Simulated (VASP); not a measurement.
MnSi:

```
Mn Si
1.0
     3.07218    0.00000    0.00000
     0.00000    3.07218    0.00000
     0.00000    0.00000    3.07218
Mn Si
1 1
Cartesian
  0.0000 0.0000 0.0000
  1.5361 1.5361 1.5361
```

```yaml
Program: VASP 6.6.1
Task: relaxation of cell and atoms
Functional: PBEsol-based global hybrid with 25 % exact exchange
Potentials_or_basis: VASP PAW PBE potentials, release 64 (Mn_pv, Si)
Cutoff: 600 eV
k_mesh: 5 × 5 × 5
Occupations: fermi-dirac, width 0.05 eV
Spin: collinear spin, ferromagnetic start
Starting_moments: "[4.0, 0.0] μB"
```

At the start: pressure -5.6 GPa; volume 14.50 Å³/atom.

Problem. Where does the relaxation end?

Solution. Over 3 steps the energy falls by 13.7 meV/atom and the volume is 13.76 Å³/atom (-5.1 %); space group Pm-3m (No. 221, to 0.1 Å) before and after; moment 3.43 μB per cell.

Step by step:
```tsv
step	energy change (eV)	largest force (eV/Å)	pressure (GPa)	volume (Å³)
1	0.0000	0.0000	-5.63	29.00
2	-0.0217	0.0000	3.00	26.91
3	-0.0273	0.0000	0.00	27.53
```

Final structure:
```
Mn Si
1.0
     3.01940    0.00000    0.00000
     0.00000    3.01940    0.00000
     0.00000    0.00000    3.01940
Mn Si
1 1
Direct
  0.00000 0.00000 0.00000
  0.50000 0.50000 0.50000
```

Caveat: the k points lie up to 0.42 Å⁻¹ apart in the final cell; the PAW data sets were made with another functional, which shifts forces and pressure a little.

The VASP run behind this (2 atoms in its input) needed 22 min on 4 MPI ranks of virtual AMD Turin. Command: `mpirun -np 4 vasp_std > vasp.out`. The host was shared with other jobs.
